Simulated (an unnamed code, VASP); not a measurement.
## Nb3Si2O: VASP beside the unnamed code

```
Nb Si O
1.0
     6.45519    0.00000    0.00000
     0.00000    6.45519    0.00000
     0.00000    0.00000    4.14962
Nb Si O
6 4 2
Direct
  0.50000 0.50000 0.00000
  0.81507 0.31507 0.50000
  0.00000 0.00000 0.00000
  0.18493 0.68493 0.50000
  0.31507 0.18493 0.50000
  0.68493 0.81507 0.50000
  0.12730 0.37270 0.00000
  0.87270 0.62730 0.00000
  0.37270 0.87270 0.00000
  0.62730 0.12730 0.00000
  0.50000 0.50000 0.50000
  0.00000 0.00000 0.50000
```

Alike in both runs: task single point; functional PBE; k mesh 4 × 4 × 4; occupations gaussian, width 0.1 eV; collinear spin.

|  | VASP | unnamed code |
| --- | --- | --- |
| version | VASP 6.6.1 | unnamed code |
| potentials or method | VASP PAW PBE potentials, release 64 (Nb_sv, Si, O) | scalar-relativistic, plane waves, PAW |
| plane-wave cutoff (eV) | 520 | 420 |
| valence electrons in the cell | 106 | 106 |

|  | VASP | unnamed code | unnamed code less VASP |
| --- | --- | --- | --- |
| gap on the k mesh at the Fermi level (eV) | none | none | - |
| pressure (GPa) | -0.5 | -0.2 | +0.30 |
| traceless stress, the component that is largest in VASP (GPa) | 0.86 | 0.88 | +0.018 |
| rms of the force components (eV/Å) | 0.020 | 0.019 | -0.0005 |

Atom by atom the forces differ by 0.002 eV/Å (rms over components). A gap of «none» marks a metal or a gap that the smearing closes. The functional is the same, so the differences come from potentials, cutoffs and numerics. The unnamed code's warnings: no starting moments, stability check not made.

The k mesh is coarse, so the values compare programs but aren't converged.

Time and hardware:

|  | VASP | unnamed code |
| --- | --- | --- |
| wall time | not given | 19 s |
| run on | 2 cores (one MPI rank each) | 1 thread |
| processor | Intel Xeon Platinum 8488C (Sapphire Rapids) | Intel Xeon 6975P-C (Granite Rapids) |
| launch command | `mpirun -np 2 vasp_std > vasp.out` | `dft run input.yaml --threads 1 --pin off --max-ram 2560MiB --backend cpu --events-out ev --progress --plain --runs-dir out` |

Each time is that of a single run on a shared host, so it is rough. A run may also have computed things that aren't shown. The unnamed code was a development build.
